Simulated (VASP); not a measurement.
Input of a VASP 6.6.1 run:

The input INCAR:

```
SYSTEM = MgSe
  PREC = Accurate
  ENCUT = 600
  EDIFF = 1E-6
  ISMEAR = 0
  SIGMA = 0.06802846561497
  LREAL = .False.
  LASPH = .True.
  NELM = 120
  ALGO = Normal
  ISIF = 2
  LWAVE = .False.
  LCHARG = .False.
  GGA = PE
  NBANDS = 11
  GGA_COMPAT = .False.
```

File KPOINTS:

```
regular mesh
0
Gamma
  2 2 2
  0 0 0
```

POSCAR

```
MgSe
1.0
    0.0000000000      2.9639712114      2.9639712114
    2.9639712114      0.0000000000      2.9639712114
    2.9639712114      2.9639712114      0.0000000000
Mg Se
1 1
Direct
    0.0000000000      0.0000000000      0.0000000000
    0.2500000000      0.2500000000      0.2500000000
```

Potentials or basis: VASP PAW PBE potentials, release 64 (Mg, Se).

Launch:

```bash
$ cat potpaw_PBE.64/Mg/POTCAR potpaw_PBE.64/Se/POTCAR > POTCAR
$ mpirun -np 1 vasp_std > vasp.out
```

**Question.** Estimate the pressure.

**Answer.** 4.8 GPa.

**Question.** Predict the band gap on the k mesh.

**Answer.** 2.59 eV, direct.

Caveat: the k points lie up to 0.92 Å⁻¹ apart.

Cost: the PBE single point behind this (2 atoms in its input) took 27 s of wall time on one MPI rank of AMD EPYC 7R13 (Zen 3). The host was shared with other jobs, which can slow a run.
